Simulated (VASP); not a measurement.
A run of VASP 6.6.1:

File INCAR:

```
PREC = Accurate
ENCUT = 500
EDIFF = 1E-6
ISMEAR = 0
SIGMA = 0.02
LREAL = False
LASPH = True
NELM = 120
ALGO = Normal
ISIF = 2
LWAVE = False
LCHARG = False
GGA = PE
NBANDS = 16
GGA_COMPAT = False
```

KPOINTS

```
regular mesh
0
Gamma
  8 8 8
```

File POSCAR:

```
ZnS
1.0
    0.0000000000      2.7215821889      2.7215821889
    2.7215821889      0.0000000000      2.7215821889
    2.7215821889      2.7215821889      0.0000000000
Zn S
1 1
Direct
    0.0000000000      0.0000000000      0.0000000000
    0.2500000000      0.2500000000      0.2500000000
```

Potentials or basis: VASP PAW PBE potentials, release 64 (Zn, S).

Launch:

```sh
$ cat potpaw_PBE.64/Zn/POTCAR potpaw_PBE.64/S/POTCAR > POTCAR
$ mpirun -np 1 vasp_std > vasp.out
```

Hardware: 1 thread of Intel Xeon 8481C (shared host).

Question: Estimate the wall time of this run.

Answer: Run time: 26 s on 1 thread of Intel Xeon 8481C, on a shared host, peak memory 0.16 GiB. Counts: scf iterations 12, k points 29.
